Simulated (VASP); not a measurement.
Sc12H (a cell with a defect), 13 atoms in the cell. The cell holds a defect, 13 atoms: a = 6.620 Å, b = 9.930 Å, c = 5.276 Å, α = 90.00°, β = 90.00°, γ = 120.00°. 

- Program: VASP 6.6.1
- Task: single point
- Functional: PBE
- Potentials or basis: VASP PAW PBE potentials, release 64 (Sc_sv, H)
- Cutoff: 520 eV
- k mesh: 3 × 2 × 3
- Occupations: gaussian, width 0.05 eV
- Spin: no spin polarisation
- Dipole correction: no
- Further INCAR settings: ALGO = Normal; EDIFF = 1e-07; NBANDS = 78

Potentials or basis: VASP PAW PBE potentials, release 64 (Sc_sv, H).

Run with:

```bash
$ cat potpaw_PBE.64/Sc_sv/POTCAR potpaw_PBE.64/H/POTCAR > POTCAR
$ mpirun -np 1 vasp_std > vasp.out
```

Hardware: 1 thread of Intel(R) Xeon(R) Platinum 8259CL CPU @ 2.50GHz (Skylake/Cascade Lake) (shared host).

Q: Estimate the wall time of this run.

A: Wall time 9 min on 1 thread of Intel(R) Xeon(R) Platinum 8259CL CPU @ 2.50GHz (Skylake/Cascade Lake), with other jobs on the host, peak memory 0.47 GiB. Counts: scf iterations 21, k points 10.
